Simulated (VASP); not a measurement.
# Be2CdTe3 (P6/mmm) in VASP: notebook

The runs below take Be2CdTe3 through single point, with PBE.

All numbers are computed with VASP 6.6.1; they aren't measurements. Logs are shortened: lines on timing, memory, paths and dates and some standing lists are left out, and cuts for length are marked.

### 1 The cell of the first run

It takes space group P6/mmm (No. 191, hexagonal). The conventional cell has a = 7.464 Å, b = 7.464 Å, c = 3.144 Å, α = 90.00°, β = 90.00°, γ = 120.00°. Be (site symmetry -6m2) has 6 Te at 2.67 Å and 2 Be at 3.14 Å within 3.5 Å. Within 4.1 Å of Cd (site symmetry 6/mmm) lie 2 Cd at 3.14 Å and 12 Te at 4.05 Å. Te (site symmetry mmm) has 4 Be at 2.67 Å and 2 Te at 3.14 Å within 3.5 Å.

The cell was generated, and may not be a known phase.

### 2 Single point, PBE

INCAR

```
  ALGO = Normal
  EDIFF = 1E-6
  ENCUT = 600
  GGA = PE
  GGA_COMPAT = F
  ISIF = 2
  ISMEAR = 0
  LASPH = T
  LCHARG = F
  LREAL = F
  LWAVE = F
  NBANDS = 26
  NELM = 120
  PREC = Accurate
  SIGMA = 0.2
```

KPOINTS

```
k-points
0
Gamma
  3 3 4
```

POSCAR

```
Be2CdTe3
1.0
    7.4635571338      0.0000000000      0.0000000000
   -3.7317785669      6.4636300804      0.0000000000
    0.0000000000      0.0000000000      3.1440236656
Be Cd Te
2 1 3
Direct
    0.3333333333      0.6666666667      0.5000000000
    0.6666666667      0.3333333333      0.5000000000
    0.0000000000      0.0000000000      0.5000000000
    0.0000000000      0.5000000000      0.0000000000
    0.5000000000      0.0000000000      0.0000000000
    0.5000000000      0.5000000000      0.0000000000
```

Potentials or basis: VASP PAW PBE potentials, release 64 (Be, Cd, Te).

Launch:

```
$ cat potpaw_PBE.64/Be/POTCAR potpaw_PBE.64/Cd/POTCAR potpaw_PBE.64/Te/POTCAR > POTCAR
$ mpirun -np 1 vasp_std > vasp.out
```

OUTCAR:

```text
EDIFF = 1E-6
   ENCUT = 600
   GGA = PE
   ISIF = 2
   ISMEAR = 0
   LASPH = T
   LREAL = F
   NELM = 120
   PREC = Accurate

 ion  position               nearest neighbor table
   1  0.333  0.667  0.500-   5 2.67   5 2.67   4 2.67   4 2.67   6 2.67   6 2.67
   2  0.667  0.333  0.500-   5 2.67   5 2.67   4 2.67   4 2.67   6 2.67   6 2.67
   3  0.000  0.000  0.500-
   4  0.000  0.500  0.000-   1 2.67   2 2.67   1 2.67   2 2.67
   5  0.500  0.000  0.000-   1 2.67   2 2.67   1 2.67   2 2.67
   6  0.500  0.500  0.000-   1 2.67   2 2.67   1 2.67   2 2.67

  LATTYP: Found a hexagonal cell.
 ALAT       =     7.4635571338
 C/A-ratio  =     0.4212500299

  Lattice vectors:

 A1 = (   7.4635571338,   0.0000000000,   0.0000000000)
 A2 = (  -3.7317785669,   6.4636300804,   0.0000000000)
 A3 = (   0.0000000000,   0.0000000000,   3.1440236656)

Analysis of symmetry for initial positions (statically):
=====================================================================
 Subroutine PRICEL returns:
 Original cell was already a primitive cell.

 Routine SETGRP: Setting up the symmetry group for a
 hexagonal supercell.

 Subroutine GETGRP returns: Found 24 space group operations
 (whereof 24 operations were pure point group operations)
 out of a pool of 24 trial point group operations.

The static configuration has the point symmetry D_6h.

Analysis of symmetry for dynamics (positions and initial velocities):
=====================================================================
 Subroutine PRICEL returns:
 Original cell was already a primitive cell.

 Routine SETGRP: Setting up the symmetry group for a
 hexagonal supercell.

 Subroutine GETGRP returns: Found 24 space group operations
 (whereof 24 operations were pure point group operations)
 out of a pool of 24 trial point group operations.

The dynamic configuration has the point symmetry D_6h.

 Subroutine INISYM returns: Found 24 space group operations
 (whereof 24 operations are pure point group operations),
 and found     1 'primitive' translations

----------------------------------------------------------------------------------------

                                     Primitive cell

  volume of cell :     151.6730

  direct lattice vectors                    reciprocal lattice vectors
     7.463557134  0.000000000  0.000000000     0.133984370  0.077355912  0.000000000
    -3.731778567  6.463630080  0.000000000     0.000000000  0.154711824  0.000000000
     0.000000000  0.000000000  3.144023666     0.000000000  0.000000000  0.318063764

  length of vectors
     7.463557134  7.463557134  3.144023666     0.154711824  0.154711824  0.318063764

  position of ions in fractional coordinates (direct lattice)
     0.333333333  0.666666667  0.500000000
     0.666666667  0.333333333  0.500000000
     0.000000000  0.000000000  0.500000000
     1.000000000  0.500000000  0.000000000
     0.500000000  0.000000000  0.000000000
     0.500000000  0.500000000  0.000000000

  ion indices of the primitive-cell ions
   primitive index   ion index
                 1           1
                 2           2
                 3           3
                 4           4
                 5           5
                 6           6

----------------------------------------------------------------------------------------

 KPOINTS: k-points

Automatic generation of k-mesh.
 Grid dimensions read from file:
 generate k-points for:    3    3    4

 Generating k-lattice:

  Cartesian coordinates                     Fractional coordinates (reciprocal lattice)
     0.044661457  0.025785304  0.000000000     0.333333333 -0.000000000  0.000000000
     0.000000000  0.051570608  0.000000000     0.000000000  0.333333333  0.000000000
     0.000000000  0.000000000  0.079515941     0.000000000  0.000000000  0.250000000

  Length of vectors
     0.051570608  0.051570608  0.079515941

  Shift w.r.t. Gamma in fractional coordinates (k-lattice)
     0.000000000  0.000000000  0.000000000

 Subroutine IBZKPT returns following result:
 ===========================================

 Found      9 irreducible k-points:

 Following reciprocal coordinates:
            Coordinates               Weight
  0.000000  0.000000  0.000000      1.000000
  0.333333  0.000000  0.000000      6.000000
  0.333333  0.333333  0.000000      2.000000
  0.000000  0.000000  0.250000      2.000000
  0.333333  0.000000  0.250000     12.000000
  0.333333  0.333333  0.250000      4.000000
  0.000000  0.000000  0.500000      1.000000
  0.333333  0.000000  0.500000      6.000000
  0.333333  0.333333  0.500000      2.000000
   k-points           NKPTS =      9   k-points in BZ     NKDIM =      9   number of bands    NBANDS=     26
   number of dos      NEDOS =    301   number of ions     NIONS =      6
   total plane-waves  NPLWV = 100800
   dimension x,y,z NGX =    60 NGY =   60 NGZ =   28
   dimension x,y,z NGXF=   120 NGYF=  120 NGZF=   56
   ions per type =               2   1   3
   NGX,Y,Z   is equivalent  to a cutoff of  13.36, 13.36, 14.81 a.u.
   NGXF,Y,Z  is equivalent  to a cutoff of  26.73, 26.73, 29.61 a.u.
 SYSTEM =  unknown system
   PREC   = accura    normal or accurate (medium, high low for compatibility)
   ISTART =      0    job   : 0-new  1-cont  2-samecut
   ICHARG =      2    charge: 1-file 2-atom 10-const
   ISPIN  =      1    spin polarized calculation?
   LNONCOLLINEAR =      F non collinear calculations
   LSORBIT =      F    spin-orbit coupling
   LASPH  =      T    aspherical Exc in radial PAW
   ENCUT  =  600.0 eV  44.10 Ry    6.64 a.u.  14.91 14.91  6.28*2*pi/ulx,y,z
   NELM   =    120;   NELMIN=  2; NELMDL= -5     # of ELM steps
   EDIFF  = 0.1E-05   stopping-criterion for ELM
   LREAL  =      F    real-space projection
   EDIFFG = 0.1E-04   stopping-criterion for IOM
   NSW    =      0    number of steps for IOM
   IBRION =     -1    ionic relax: 0-MD 1-quasi-New 2-CG
   NFREE  =      0    steps in history (QN), initial steepest desc. (CG)
   ISIF   =      2    stress and relaxation
   ISYM   =      2    0-nonsym 1-usesym 2-fastsym
   POTIM  = 0.5000    time-step for ionic-motion
   TEBEG  =    0.0;   TEEND  =   0.0 temperature during run
   PSTRESS=    0.0 pullay stress
   NELECT =      34.0000    total number of electrons
   NUPDOWN=      -1.0000    fix difference up-down
   EMIN   =  10.00;   EMAX   =-10.00  energy-range for DOS
   EFERMI =   0.00;   METHOD = LEGACY
   ISMEAR =     0;   SIGMA  =   0.20  broadening in eV -4-tet -1-fermi 0-gaus
   EFERMI_NEDOS =   21; number of points for ismear=-14 and -15
   IALGO  =     38    algorithm
   IMIX   =      4    mixing-type and parameters
     AMIX     =   0.40;   BMIX     =  1.00
     AMIX_MAG =   1.60;   BMIX_MAG =  1.00
  volume/ion in A,a.u.               =      25.28       170.59
  Fermi-wavevector in a.u.,A,eV,Ry     =   0.994485  1.879305 13.456179  0.989001
  Thomas-Fermi vector in A             =   2.126440
   LORBIT       =      0    0 simple, 1 ext, 2 COOP (PROOUT), +10 PAW based schemes
   GGA     = PE    functional components
   LHFCALC =     F    Hartree Fock is set to
   AEXX    =    0.0000 exact exchange contribution
   IVDW    =     0    specifies the selected vdW correction
   LEPSILON=     F    determine dielectric tensor
   LRPA    =     F    only Hartree local field effects (RPA)
 non-spin polarized calculation
 Gauss-broadening in eV      SIGMA  =   0.20
  energy-cutoff  :      600.00
  volume of cell :      151.67
 maximum number of plane-waves:      5100
 NGX is ok and might be reduce to    60

 number of electron      33.9999996 magnetization

 Free energy of the ion-electron system (eV)
  ---------------------------------------------------
  ext. energy  EPLUGINS =         0.00000000
  ---------------------------------------------------
  free energy    TOTEN  =       -16.14151859 eV

  energy without entropy =      -16.08714117  energy(sigma->0) =      -16.11432988

 E-fermi :   4.7494     XC(G=0):  -9.2426

 val. band max:        4.7379256773   @ k =   0.0000   0.0000   0.2500
 cond. band min:       4.8391543419   @ k =   0.3333   0.0000   0.5000
 fundamental gap:      0.1012286646
 Fermi energy:         4.7493752816

 k-point     1 :       0.0000    0.0000    0.0000
  band No.  band energies     occupation
      1      -8.3225      2.00000
      2      -7.0489      2.00000
      3      -7.0489      2.00000
      4      -3.8040      2.00000
      5      -3.3495      2.00000
      6      -3.3495      2.00000
[... 18 lines left out ...]
     25      10.9894      0.00000
     26      10.9948      0.00000

 k-point     2 :       0.3333    0.0000    0.0000
  band No.  band energies     occupation
      1      -8.1153      2.00000
      2      -7.4138      2.00000
      3      -7.0570      2.00000
      4      -3.8041      2.00000
      5      -3.3678      2.00000
      6      -3.3593      2.00000
[... 18 lines left out ...]
     25      10.8331      0.00000
     26      11.3116      0.00000

 k-point     3 :       0.3333    0.3333    0.0000
  band No.  band energies     occupation
      1      -7.7956      2.00000
      2      -7.7956      2.00000
      3      -7.0714      2.00000
      4      -3.8042      2.00000
      5      -3.3700      2.00000
      6      -3.3700      2.00000
[... 137 lines left out ...]
 k-point     8 :       0.3333    0.0000    0.5000
  band No.  band energies     occupation
      1      -5.9235      2.00000
      2      -5.1636      2.00000
      3      -4.7653      2.00000
      4      -3.5150      2.00000
      5      -3.5090      2.00000
      6      -3.3146      2.00000
[... 18 lines left out ...]
     25       8.7251      0.00000
     26       9.9653      0.00000

 k-point     9 :       0.3333    0.3333    0.5000
  band No.  band energies     occupation
      1      -5.5871      2.00000
      2      -5.5871      2.00000
      3      -4.7710      2.00000
      4      -3.5079      2.00000
      5      -3.5079      2.00000
      6      -3.3117      2.00000
[... 18 lines left out ...]
     25       9.2674      0.00000
     26      10.0727      0.00000

------------------------ aborting loop because EDIFF is reached ----------------------------------------

  FORCE on cell =-STRESS in cart. coord.  units (eV):
  Direction    XX          YY          ZZ          XY          YZ          ZX
  --------------------------------------------------------------------------------------
  -------------------------------------------------------------------------------------
  Total        0.7406926      0.7406926     -0.3737680      0.0000000     -0.0000000      0.0000000
  in kB        7.8242088      7.8242088     -3.9482487      0.0000000     -0.0000000      0.0000000
  external PRESSURE =       3.9000563 kB  Pullay stress =       0.0000000 kB

 VOLUME and BASIS-vectors are now :
 -----------------------------------------------------------------------------
  energy-cutoff  :      600.00
  volume of cell :      151.67
      direct lattice vectors                 reciprocal lattice vectors
     7.463557134  0.000000000  0.000000000     0.133984370  0.077355912  0.000000000
    -3.731778567  6.463630080  0.000000000     0.000000000  0.154711824  0.000000000
     0.000000000  0.000000000  3.144023666     0.000000000  0.000000000  0.318063764

 POSITION                                       TOTAL-FORCE (eV/Angst)
 -----------------------------------------------------------------------------------
     -0.00000      4.30909      1.57201        -0.000000      0.000000      0.000000
      3.73178      2.15454      1.57201         0.000000      0.000000      0.000000
      0.00000      0.00000      1.57201         0.000000      0.000000      0.000000
     -1.86589      3.23182      0.00000        -0.000000      0.000000      0.000000
      3.73178      0.00000      0.00000         0.000000      0.000000      0.000000
      1.86589      3.23182      0.00000        -0.000000      0.000000      0.000000
 -----------------------------------------------------------------------------------
    total drift:                                0.000000     -0.000000     -0.000000

  FREE ENERGIE OF THE ION-ELECTRON SYSTEM (eV)
  ---------------------------------------------------
  free  energy   TOTEN  =       -16.1415185874 eV

  energy  without entropy=      -16.0871411748  energy(sigma->0) =      -16.11432988
```

It took 32 s on 1 thread of Intel Xeon (Emerald Rapids), shared host; peak memory 0.32 GiB.

Results:

```
Free energy            : -16.1415 eV
Pressure               : 0.4 GPa
Band gap on the k mesh : zero (bands 17 and 18 overlap by 2.19 eV)
```

Caveat: the k points lie up to 0.50 Å⁻¹ apart, too coarse for converged energies and pressures of a metal; spin-orbit coupling is left out, which moves the levels of the heavy elements.

(Continued in part 2 of 2.)

The gap in the log of VASP goes by the Fermi energy; the results here count the filled bands.